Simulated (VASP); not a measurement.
A run of VASP 6.6.1:

The input INCAR:

```
PREC = Accurate
ENCUT = 400
EDIFF = 1E-6
ISMEAR = -1
SIGMA = 0.05
LREAL = F
LASPH = T
NELM = 120
ALGO = Normal
ISIF = 2
LWAVE = F
LCHARG = T
GGA = PS
LELF = T
LVHAR = T
NBANDS = 26
GGA_COMPAT = F
```

The input KPOINTS:

```
Automatic mesh
0
Gamma
  6 6 4
```

Contents of POSCAR:

```
ZnCdSeS
1.0
    2.9122460000      2.9122460000      0.0000000000
   -2.9122460000      2.9122460000      0.0000000000
    0.0000000000      0.0000000000      5.6572630000
Cd S Se Zn
1 1 1 1
Direct
    0.0000000000      0.0000000000      0.0000000000
    0.5000000000      0.0000000000      0.2573900000
    0.0000000000      0.5000000000      0.7573900000
    0.5000000000      0.5000000000      0.5147800000
```

Potentials or basis: VASP PAW PBE potentials, release 64 (Cd, S, Se, Zn).

Command:

```console
$ cat potpaw_PBE.64/Cd/POTCAR potpaw_PBE.64/S/POTCAR potpaw_PBE.64/Se/POTCAR potpaw_PBE.64/Zn/POTCAR > POTCAR
$ mpirun -np 1 vasp_std > vasp.out
```

Hardware: 1 thread of Intel Xeon 8481C, on a shared host.

Q: Estimate the wall time of this run.

A: It took 93 s on 1 thread of Intel Xeon 8481C, with other jobs on the host, peak memory 0.24 GiB. Counts: scf iterations 13, k points 48.
